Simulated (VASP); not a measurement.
# CdTe in VASP: further runs, part 2 of 2

VASP 6.6.1. The steps go on from the part before.

## 3. Single point, PBE+D3(BJ)

INCAR reads:

```
SYSTEM = CdTe
  PREC = Accurate
  ENCUT = 400
  EDIFF = 1E-6
  ISMEAR = 0
  SIGMA = 0.02
  LREAL = .False.
  LASPH = .True.
  NELM = 120
  ALGO = Normal
  ISIF = 2
  LWAVE = .False.
  LCHARG = .False.
  LDIPOL = .True.
  IDIPOL = 3
  DIPOL = 0.5 0.5 0.500
  GGA = PE
  IVDW = 12
  NBANDS = 16
  GGA_COMPAT = .False.
  NELMDL = -8
```

KPOINTS reads:

```
regular mesh
0
Gamma
  9 9 1
  0 0 0
```

POSCAR reads:

```
CdTe
1.0
    4.5990000000      0.0000000000      0.0000000000
   -2.2995000000      3.9828508320      0.0000000000
    0.0000000000      0.0000000000     28.0000000000
Cd Te
1 1
Direct
    0.3333333333      0.6666666667      0.5153035714
    0.6666666667      0.3333333333      0.4846964286
```

Potentials or basis: VASP PAW PBE potentials, release 64 (Cd, Te).

Command:

```sh
$ cat potpaw_PBE.64/Cd/POTCAR potpaw_PBE.64/Te/POTCAR > POTCAR
$ mpirun -np 1 vasp_std > vasp.out
```

OUTCAR:

```text
SYSTEM = CdTe
   PREC = Accurate
   ENCUT = 400
   EDIFF = 1E-6
   ISMEAR = 0
   LREAL = .False.
   LASPH = .True.
   NELM = 120
   ISIF = 2
   GGA = PE
   IVDW = 12
   NELMDL = -8
 IVDW          = 12

 ion  position               nearest neighbor table
   1  0.333  0.667  0.515-   2 2.79   2 2.79   2 2.79
   2  0.667  0.333  0.485-   1 2.79   1 2.79   1 2.79

  LATTYP: Found a hexagonal cell.
 ALAT       =     4.5990000000
 C/A-ratio  =     6.0882800609

  Lattice vectors:

 A1 = (   4.5990000000,   0.0000000000,   0.0000000000)
 A2 = (  -2.2995000000,   3.9828508320,   0.0000000000)
 A3 = (   0.0000000000,   0.0000000000,  28.0000000000)

Analysis of symmetry for initial positions (statically):
=====================================================================
 Subroutine PRICEL returns:
 Original cell was already a primitive cell.

 Routine SETGRP: Setting up the symmetry group for a
 hexagonal supercell.

 Subroutine GETGRP returns: Found  6 space group operations
 (whereof  6 operations were pure point group operations)
 out of a pool of 24 trial point group operations.

The static configuration has the point symmetry C_3v.

Analysis of symmetry for dynamics (positions and initial velocities):
=====================================================================
 Subroutine PRICEL returns:
 Original cell was already a primitive cell.

 Routine SETGRP: Setting up the symmetry group for a
 hexagonal supercell.

 Subroutine GETGRP returns: Found  6 space group operations
 (whereof  6 operations were pure point group operations)
 out of a pool of 24 trial point group operations.

The dynamic configuration has the point symmetry C_3v.

 Subroutine INISYM returns: Found  6 space group operations
 (whereof  6 operations are pure point group operations),
 and found     1 'primitive' translations

----------------------------------------------------------------------------------------

                                     Primitive cell

  volume of cell :     512.8797

  direct lattice vectors                    reciprocal lattice vectors
     4.599000000  0.000000000  0.000000000     0.217438574  0.125538219  0.000000000
    -2.299500000  3.982850832  0.000000000     0.000000000  0.251076438  0.000000000
     0.000000000  0.000000000 28.000000000     0.000000000  0.000000000  0.035714286

  length of vectors
     4.599000000  4.599000000 28.000000000     0.251076438  0.251076438  0.035714286

  position of ions in fractional coordinates (direct lattice)
     0.333333333  0.666666667  0.515303571
     0.666666667  0.333333333  0.484696429

  ion indices of the primitive-cell ions
   primitive index   ion index
                 1           1
                 2           2

----------------------------------------------------------------------------------------

 KPOINTS: regular mesh

Automatic generation of k-mesh.
 Grid dimensions read from file:
 generate k-points for:    9    9    1

 Generating k-lattice:

  Cartesian coordinates                     Fractional coordinates (reciprocal lattice)
     0.024159842  0.013948691  0.000000000     0.111111111  0.000000000  0.000000000
[... 25 lines left out ...]
  0.222222  0.222222  0.000000      6.000000
  0.333333  0.222222  0.000000     12.000000
  0.333333  0.333333  0.000000      2.000000
   k-points           NKPTS =     12   k-points in BZ     NKDIM =     12   number of bands    NBANDS=     16
   number of dos      NEDOS =    301   number of ions     NIONS =      2
   total plane-waves  NPLWV = 172800
   dimension x,y,z NGX =    30 NGY =   30 NGZ =  192
   dimension x,y,z NGXF=    60 NGYF=   60 NGZF=  384
   ions per type =               1   1
   NGX,Y,Z   is equivalent  to a cutoff of  10.84, 10.84, 11.40 a.u.
   NGXF,Y,Z  is equivalent  to a cutoff of  21.69, 21.69, 22.80 a.u.
 SYSTEM =  CdTe
   PREC   = accura    normal or accurate (medium, high low for compatibility)
   ISTART =      0    job   : 0-new  1-cont  2-samecut
   ICHARG =      2    charge: 1-file 2-atom 10-const
   ISPIN  =      1    spin polarized calculation?
   LNONCOLLINEAR =      F non collinear calculations
   LSORBIT =      F    spin-orbit coupling
   LASPH  =      T    aspherical Exc in radial PAW
   ENCUT  =  400.0 eV  29.40 Ry    5.42 a.u.   7.50  7.50 45.66*2*pi/ulx,y,z
   NELM   =    120;   NELMIN=  2; NELMDL= -8     # of ELM steps
   EDIFF  = 0.1E-05   stopping-criterion for ELM
   LREAL  =      F    real-space projection
   EDIFFG = 0.1E-04   stopping-criterion for IOM
   NSW    =      0    number of steps for IOM
   IBRION =     -1    ionic relax: 0-MD 1-quasi-New 2-CG
   NFREE  =      0    steps in history (QN), initial steepest desc. (CG)
   ISIF   =      2    stress and relaxation
   ISYM   =      2    0-nonsym 1-usesym 2-fastsym
   POTIM  = 0.5000    time-step for ionic-motion
   TEBEG  =    0.0;   TEEND  =   0.0 temperature during run
   PSTRESS=    0.0 pullay stress
   NELECT =      18.0000    total number of electrons
   NUPDOWN=      -1.0000    fix difference up-down
   EMIN   =  10.00;   EMAX   =-10.00  energy-range for DOS
   EFERMI =   0.00;   METHOD = LEGACY
   ISMEAR =     0;   SIGMA  =   0.02  broadening in eV -4-tet -1-fermi 0-gaus
   EFERMI_NEDOS =   21; number of points for ismear=-14 and -15
   IALGO  =     38    algorithm
   IMIX   =      4    mixing-type and parameters
     AMIX     =   0.40;   BMIX     =  1.00
     AMIX_MAG =   1.60;   BMIX_MAG =  1.00
  volume/ion in A,a.u.               =     256.44      1730.54
  Fermi-wavevector in a.u.,A,eV,Ry     =   0.535995  1.012883  3.908822  0.287290
  Thomas-Fermi vector in A             =   1.561112
   LORBIT       =      0    0 simple, 1 ext, 2 COOP (PROOUT), +10 PAW based schemes
   GGA     = PE    functional components
   LHFCALC =     F    Hartree Fock is set to
   AEXX    =    0.0000 exact exchange contribution
   IVDW    =    12    specifies the selected vdW correction
   LEPSILON=     F    determine dielectric tensor
   LRPA    =     F    only Hartree local field effects (RPA)
 non-spin polarized calculation
 Gauss-broadening in eV      SIGMA  =   0.02
  energy-cutoff  :      400.00
  volume of cell :      512.88
 maximum number of plane-waves:      9395
 NGX is ok and might be reduce to    30
   NGX = 15   NGY = 15   NGZ = 91

 dipolmoment           0.000000      0.000000      0.000001 electrons x Angstroem

 number of electron      18.0000000 magnetization

 dipolmoment           0.000000      0.000000     -0.122080 electrons x Angstroem

 Free energy of the ion-electron system (eV)
  ---------------------------------------------------
  ext. energy  EPLUGINS =         0.00000000
  ---------------------------------------------------
  free energy    TOTEN  =        -4.24779162 eV

  energy without entropy =       -4.24779162  energy(sigma->0) =       -4.24779162

 E-fermi :  -3.8971     XC(G=0):  -1.5732

 val. band max:       -4.0304643942   @ k =   0.0000   0.0000   0.0000
 cond. band min:      -2.5609963268   @ k =   0.0000   0.0000   0.0000
 fundamental gap:      1.4694680673
 Fermi energy:        -3.8971125397

 k-point     1 :       0.0000    0.0000    0.0000
  band No.  band energies     occupation
      1     -14.4662      2.00000
      2     -12.1109      2.00000
      3     -12.1109      2.00000
      4     -11.9061      2.00000
      5     -11.9061      2.00000
      6     -11.8546      2.00000
[... 205 lines left out ...]
      3     -11.9723      2.00000
      4     -11.9263      2.00000
      5     -11.8951      2.00000
      6     -11.3718      2.00000
[... 8 lines left out ...]
     15       3.0576      0.00000
     16       3.4944      0.00000

------------------------ aborting loop because EDIFF is reached ----------------------------------------

 vacuum level on the upper side and lower side of the slab       (xc-potential included)        -0.597         0.585

 Edisp (eV)   -0.31334

 E8    (eV) :    -0.1507

  FORCE on cell =-STRESS in cart. coord.  units (eV):
  Direction    XX          YY          ZZ          XY          YZ          ZX
  --------------------------------------------------------------------------------------
  -------------------------------------------------------------------------------------
  Total      -0.22194    -0.22194    -0.45830    -0.00000     0.00000    -0.00000
  in kB      -0.69332    -0.69332    -1.43167    -0.00000     0.00000    -0.00000
  external pressure =       -0.94 kB  Pullay stress =        0.00 kB

 VOLUME and BASIS-vectors are now :
 -----------------------------------------------------------------------------
  energy-cutoff  :      400.00
  volume of cell :      512.88
      direct lattice vectors                 reciprocal lattice vectors
     4.599000000  0.000000000  0.000000000     0.217438574  0.125538219  0.000000000
    -2.299500000  3.982850832  0.000000000     0.000000000  0.251076438  0.000000000
     0.000000000  0.000000000 28.000000000     0.000000000  0.000000000  0.035714286

 POSITION                                       TOTAL-FORCE (eV/Angst)
 -----------------------------------------------------------------------------------
     -0.00000      2.65523     14.42850        -0.000000      0.000000     -0.384114
      2.29950      1.32762     13.57150         0.000000     -0.000000      0.384114
 -----------------------------------------------------------------------------------
    total drift:                                0.000000     -0.000000     -0.001114

  FREE ENERGIE OF THE ION-ELECTRON SYSTEM (eV)
  ---------------------------------------------------
  free  energy   TOTEN  =        -4.5611351876 eV

  energy  without entropy=       -4.5611351876  energy(sigma->0) =       -4.56113519

 vacuum level on the upper side and lower side of the slab         0.330         1.538
```

stdout:

```text
POSCAR found type information on POSCAR CdTe
 POSCAR found :  2 types and       2 ions
 scaLAPACK will be used
 LDA part: xc-table for (Slater+PW92), standard interpolation
 POSCAR, INCAR and KPOINTS ok, starting setup
 FFT: planning ... GRIDC
 FFT: planning ... GRID_SOFT
 FFT: planning ... GRID
 WAVECAR not read
 entering main loop
```

It took 2.4 min on 1 thread of Intel Xeon 8481C, shared host; peak memory 0.42 GiB.

What came out:

```
Free energy                : -4.5611 eV
Largest force              : 0.384 eV/Å
Band gap on the k mesh     : 1.47 eV
Dispersion energy per atom : -0.157 eV
```

Forces on the atoms (eV/Å):
```
Cd   0.000  0.000 -0.384
Te   0.000  0.000  0.384
```

Levels at points of the mesh, in eV from the valence-band top:
```tsv
k point	band 7	band 8	band 9	band 10	band 11	band 12
(0.00, 0.00, 0.00)	-1.93	0.00	0.00	1.47	3.33	4.51
```

Caveat: spin-orbit coupling is left out, which moves the levels of the heavy elements.
